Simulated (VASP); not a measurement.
Set up this calculation in VASP 6.6.1, as the native input.

```
Task                   : single point
Functional             : PBE
Potentials or basis    : VASP PAW PBE potentials, release 64 (Lu)
Cutoff                 : 520 eV
k mesh                 : 12 × 8 × 1
Occupations            : fermi-dirac, width 0.08 eV
Spin                   : no spin polarisation
Dipole correction      : yes
Further INCAR settings : ALGO = Normal; EDIFF = 1e-06; NBANDS = 84
```

The structure of Lu lies in POSCAR:

```
Lu
1.0
    3.5064735808      0.0000000000      0.0000000000
    0.0000000000      5.4754310495      0.0000000000
    0.0000000000      0.0000000000     23.0856000000
Lu
6
Direct
    0.7500000000      0.7500000000      0.3503255038
    0.2500000000      0.2500000000      0.3958114471
    0.2500000000      0.7500000000      0.4763080139
    0.7500000000      0.2500000000      0.5236919858
    0.7500000000      0.7500000000      0.6041885513
    0.2500000000      0.2500000000      0.6496744982
```

One way to write it, as run:

INCAR

```
PREC = Accurate
ENCUT = 520
EDIFF = 1E-6
ISMEAR = -1
SIGMA = 0.08
LREAL = F
LASPH = T
NELM = 80
ALGO = Normal
ISIF = 2
LWAVE = F
LCHARG = T
LDIPOL = T
IDIPOL = 3
DIPOL = 0.5 0.5 0.500
GGA = PE
LVHAR = T
LVACPOTAV = T
NBANDS = 84
KPAR = 4
```

KPOINTS

```
regular mesh
0
Gamma
  12 8 1
```

Potentials or basis: VASP PAW PBE potentials, release 64 (Lu).

Command:

```console
$ cat potpaw_PBE.64/Lu/POTCAR > POTCAR
$ mpirun -np 4 vasp_std > vasp.out
```

It gave:

```
Largest force          : 0.012 eV/Å
Band gap on the k mesh : zero (bands 75 and 76 overlap by 0.91 eV)
```

Caveat: spin-orbit coupling is left out, which moves the levels of the heavy elements.

Run time: 8.7 min on 4 MPI ranks on Intel(R) Xeon(R) 6975P-C (Granite Rapids), with other jobs on the host, peak memory 1.1 GiB a rank.
